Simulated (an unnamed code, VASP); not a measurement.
## CsSnI3: VASP beside the unnamed code

File INCAR:

```
SYSTEM = CsSnI3
  ALGO = Normal
  EDIFF = 1E-6
  ENCUT = 520
  GGA = PS
  GGA_COMPAT = .FALSE.
  ISIF = 2
  ISMEAR = -1
  LASPH = .TRUE.
  LCHARG = .FALSE.
  LORBIT = 11
  LORBMOM = .TRUE.
  LREAL = .FALSE.
  LSORBIT = .TRUE.
  LWAVE = .FALSE.
  MAGMOM = 0 0 0 0 0 0 0 0 0 0 0 0 0 0 0
  NBANDS = 59
  NELM = 150
  PREC = Accurate
  SIGMA = 0.05
```

The input KPOINTS:

```
k-points
0
G
  4 4 4
  0 0 0
```

POSCAR

```
CsSnI3
1.0
    6.2057000000      0.0000000000      0.0000000000
    0.0000000000      6.2057000000      0.0000000000
    0.0000000000      0.0000000000      6.2057000000
Cs I Sn
1 3 1
Direct
    0.0000000000      0.0000000000      0.0000000000
    0.5000000000      0.5000000000      0.0000000000
    0.5000000000      0.0000000000      0.5000000000
    0.0000000000      0.5000000000      0.5000000000
    0.5000000000      0.5000000000      0.5000000000
```

File input.yaml:

```yaml
crystal:
  lattice:
    - [6.2057, 0.0, 0.0]
    - [0.0, 6.2057, 0.0]
    - [0.0, 0.0, 6.2057]
  atoms:
    - { symbol: Cs, position: [0.0, 0.0, 0.0] }
    - { symbol: I, position: [0.5, 0.5, 0.0] }
    - { symbol: I, position: [0.5, 0.0, 0.5] }
    - { symbol: I, position: [0.0, 0.5, 0.5] }
    - { symbol: Sn, position: [0.5, 0.5, 0.5] }
hamiltonian:
  xc: pbesol
  pseudopotentials: { kind: paw_fr }
magnetization:
  noncollinear: true
  spin_orbit: true
kpoints:
  mp_grid: { grid: [4, 4, 4] }
  band_path:
    path:
      - [[0.0, 0.0, 0.0], [0.0, 0.5, 0.0], [0.5, 0.5, 0.0], [0.0, 0.0, 0.0], [0.5, 0.5, 0.5], [0.0, 0.5, 0.0]]
      - [[0.5, 0.5, 0.0], [0.5, 0.5, 0.5]]
    npoints: 14
scf:
  occupations: { method: fermi_dirac, width: 0.05 }
  n_extra_bands: 12
output:
  forces: true
  stress: true
  eigenvalues: true
  fatbands: true
```

Alike in both runs: functional PBEsol; k mesh 4 × 4 × 4; occupations fermi-dirac, width 0.05 eV; non-collinear spin, spin-orbit coupling.

```csv
,VASP,unnamed code
version,VASP 6.6.1,unnamed code
potentials or method,"VASP PAW PBE potentials, release 64 (Cs_sv, I, Sn_d)",unnamed-code PAW
plane-wave cutoff (eV),520,420
valence electrons in the cell,44,74
task,single point,band structure
```

```csv
,VASP,unnamed code,unnamed code less VASP
pressure (GPa),-0.4,-0.4,-0.01
```

VASP's potentials were made for PBE, not for PBEsol. VASP's potentials hold 44 valence electrons a cell and the unnamed code's 74, so a difference there can come from the potentials and not from the codes.

Time and hardware:

- unnamed code: 5.1 min of wall time on 2 threads of an Arm Neoverse V2, started by `dft run input.yaml --threads 2 --pin off --max-ram 5632MiB --backend cpu --events-out ev --progress --plain --runs-dir out`.

Each time is that of a single run on a shared host, so it is rough. A time includes anything else that the run computed. The unnamed code was a development build.
